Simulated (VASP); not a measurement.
# Tl (P6_3/mmc) in VASP: single point with LDA

Aim: the single point of Tl with LDA.

Everything below comes from runs of VASP 6.6.1. Logs are shortened: lines on timing, memory, paths and dates and some standing lists are left out, and cuts for length are marked.

## 1. The cell of the first run

It takes space group P6_3/mmc (No. 194, hexagonal). Conventional cell: a = 3.403 Å, b = 3.403 Å, c = 5.309 Å, α = 90.00°, β = 90.00°, γ = 120.00°. Within 4.3 Å of Tl (site symmetry -6m2) lie 12 Tl at 3.30 to 3.40 Å.

## 2. Single point, LDA

Input file INCAR:

```
SYSTEM = Tl
  PREC = Accurate
  ENCUT = 520
  EDIFF = 1E-6
  ISMEAR = -1
  SIGMA = 0.05
  LREAL = .FALSE.
  LASPH = .TRUE.
  NELM = 60
  ALGO = Normal
  ISIF = 2
  LWAVE = .FALSE.
  LCHARG = .FALSE.
  GGA = CA
  NBANDS = 20
```

Input file KPOINTS:

```
regular mesh
0
G
  13 13 7
  0 0 0
```

Input file POSCAR:

```
Tl
1.0
    3.4027831366      0.0000000000      0.0000000000
   -1.7013915683      2.9468966398      0.0000000000
    0.0000000000      0.0000000000      5.3092247079
Tl
2
Direct
    0.3333333333      0.6666666667      0.2500000000
    0.6666666667      0.3333333333      0.7500000000
```

Potentials or basis: VASP PAW LDA potentials, release 64 (Tl_d).

Started as:

```sh
$ cat potpaw_LDA.64/Tl_d/POTCAR > POTCAR
$ mpirun -np 1 vasp_std > vasp.out
```

OUTCAR:

```text
SYSTEM = Tl
   PREC = Accurate
   ENCUT = 520
   EDIFF = 1E-6
   ISMEAR = -1
   LREAL = .FALSE.
   LASPH = .TRUE.
   NELM = 60
   ISIF = 2
   GGA = CA

 ion  position               nearest neighbor table
   1  0.333  0.667  0.250-   2 3.30   2 3.30   2 3.30   2 3.30   2 3.30   2 3.30
   2  0.667  0.333  0.750-   1 3.30   1 3.30   1 3.30   1 3.30   1 3.30   1 3.30

  LATTYP: Found a hexagonal cell.
 ALAT       =     3.4027831366
 C/A-ratio  =     1.5602594978

  Lattice vectors:

 A1 = (   3.4027831366,   0.0000000000,   0.0000000000)
 A2 = (  -1.7013915683,   2.9468966398,   0.0000000000)
 A3 = (   0.0000000000,   0.0000000000,   5.3092247079)

Analysis of symmetry for initial positions (statically):
=====================================================================
 Subroutine PRICEL returns:
 Original cell was already a primitive cell.

 Routine SETGRP: Setting up the symmetry group for a
 hexagonal supercell.

 Subroutine GETGRP returns: Found 24 space group operations
 (whereof 12 operations were pure point group operations)
 out of a pool of 24 trial point group operations.

The static configuration has the point symmetry D_3d.
 The point group associated with its full space group is D_6h.

Analysis of symmetry for dynamics (positions and initial velocities):
=====================================================================
 Subroutine PRICEL returns:
 Original cell was already a primitive cell.

 Routine SETGRP: Setting up the symmetry group for a
 hexagonal supercell.

 Subroutine GETGRP returns: Found 24 space group operations
 (whereof 12 operations were pure point group operations)
 out of a pool of 24 trial point group operations.

The dynamic configuration has the point symmetry D_3d.
 The point group associated with its full space group is D_6h.

 Subroutine INISYM returns: Found 24 space group operations
 (whereof 12 operations are pure point group operations),
 and found     1 'primitive' translations

----------------------------------------------------------------------------------------

                                     Primitive cell

  volume of cell :      53.2390

  direct lattice vectors                    reciprocal lattice vectors
     3.402783137  0.000000000  0.000000000     0.293877088  0.169670016  0.000000000
    -1.701391568  2.946896640  0.000000000     0.000000000  0.339340032  0.000000000
     0.000000000  0.000000000  5.309224708     0.000000000  0.000000000  0.188351418

  length of vectors
[... 80 lines left out ...]
   ENCUT  =  520.0 eV  38.22 Ry    6.18 a.u.   6.33  6.33  9.87*2*pi/ulx,y,z
   NELM   =     60;   NELMIN=  2; NELMDL= -5     # of ELM steps
   EDIFF  = 0.1E-05   stopping-criterion for ELM
   LREAL  =      F    real-space projection
   EDIFFG = 0.1E-04   stopping-criterion for IOM
   NSW    =      0    number of steps for IOM
   IBRION =     -1    ionic relax: 0-MD 1-quasi-New 2-CG
   NFREE  =      0    steps in history (QN), initial steepest desc. (CG)
   ISIF   =      2    stress and relaxation
   ISYM   =      2    0-nonsym 1-usesym 2-fastsym
   POTIM  = 0.5000    time-step for ionic-motion
   TEBEG  =    0.0;   TEEND  =   0.0 temperature during run
   PSTRESS=    0.0 pullay stress
   NELECT =      26.0000    total number of electrons
   NUPDOWN=      -1.0000    fix difference up-down
   EMIN   =  10.00;   EMAX   =-10.00  energy-range for DOS
   EFERMI =   0.00;   METHOD = LEGACY
   ISMEAR =    -1;   SIGMA  =   0.05  broadening in eV -4-tet -1-fermi 0-gaus
   EFERMI_NEDOS =   21; number of points for ismear=-14 and -15
   IALGO  =     38    algorithm
   IMIX   =      4    mixing-type and parameters
     AMIX     =   0.40;   BMIX     =  1.00
     AMIX_MAG =   1.60;   BMIX_MAG =  1.00
  volume/ion in A,a.u.               =      26.62       179.64
  Fermi-wavevector in a.u.,A,eV,Ry     =   1.289207  2.436247 22.613613  1.662054
  Thomas-Fermi vector in A             =   2.421114
   LORBIT       =      0    0 simple, 1 ext, 2 COOP (PROOUT), +10 PAW based schemes
   GGA     = CA    functional components
   LHFCALC =     F    Hartree Fock is set to
   AEXX    =    0.0000 exact exchange contribution
   IVDW    =     0    specifies the selected vdW correction
   LEPSILON=     F    determine dielectric tensor
   LRPA    =     F    only Hartree local field effects (RPA)
 non-spin polarized calculation
  energy-cutoff  :      520.00
  volume of cell :       53.24
 maximum number of plane-waves:      1448
 NGX is ok and might be reduce to    28

 number of electron      26.0000008 magnetization

 Free energy of the ion-electron system (eV)
  ---------------------------------------------------
  ext. energy  EPLUGINS =         0.00000000
  ---------------------------------------------------
  free energy    TOTEN  =        -5.86981814 eV

  energy without entropy =       -5.86315592  energy(sigma->0) =       -5.86648703

 E-fermi :   7.0647     XC(G=0): -10.8619

 val. band max:        7.0584973378   @ k =   0.3846   0.0769   0.2857
 cond. band min:       7.1388317363   @ k =   0.3077   0.3077   0.4286
 fundamental gap:      0.0803343985
 Fermi energy:         7.0647194397

 k-point     1 :       0.0000    0.0000    0.0000
  band No.  band energies     occupation
      1      -4.8626      2.00000
      2      -4.5262      2.00000
      3      -4.5262      2.00000
      4      -4.5224      2.00000
      5      -4.4540      2.00000
      6      -4.4540      2.00000
[... 541 lines left out ...]
     19      17.8139      0.00000
     20      18.6388      0.00000

 [... further k-points ...]

------------------------ aborting loop because EDIFF is reached ----------------------------------------

  FORCE on cell =-STRESS in cart. coord.  units (eV):
  Direction    XX          YY          ZZ          XY          YZ          ZX
  --------------------------------------------------------------------------------------
  -------------------------------------------------------------------------------------
  Total        0.4339021      0.4339021      0.4483485      0.0000000      0.0000000      0.0000000
  in kB       13.0578624     13.0578624     13.4926110      0.0000000      0.0000000      0.0000000
  external PRESSURE =      13.2027786 kB  Pullay stress =       0.0000000 kB

 VOLUME and BASIS-vectors are now :
 -----------------------------------------------------------------------------
  energy-cutoff  :      520.00
  volume of cell :       53.24
      direct lattice vectors                 reciprocal lattice vectors
     3.402783137  0.000000000  0.000000000     0.293877088  0.169670016  0.000000000
    -1.701391568  2.946896640  0.000000000     0.000000000  0.339340032  0.000000000
     0.000000000  0.000000000  5.309224708     0.000000000  0.000000000  0.188351418

 POSITION                                       TOTAL-FORCE (eV/Angst)
 -----------------------------------------------------------------------------------
     -0.00000      1.96460      1.32731        -0.000000      0.000000      0.000000
      1.70139      0.98230      3.98192         0.000000     -0.000000      0.000000
 -----------------------------------------------------------------------------------
    total drift:                               -0.000000      0.000000      0.000000

  FREE ENERGIE OF THE ION-ELECTRON SYSTEM (eV)
  ---------------------------------------------------
  free  energy   TOTEN  =        -5.8698181439 eV

  energy  without entropy=       -5.8631559155  energy(sigma->0) =       -5.86648703
```

Run time: 39 s. Hardware: 1 thread of Intel Xeon 8481C, shared host; peak memory 0.2 GiB.

What came out:

| Property | Result |
| --- | --- |
| Free energy | -5.8698 eV |
| Pressure | 1.3 GPa |
| Band gap on the k mesh | zero (bands 13 and 14 overlap by 4.93 eV) |

Caveat: spin-orbit coupling is left out, which moves the levels of the heavy elements.

The gap in the log of VASP goes by the Fermi energy; the results here count the filled bands.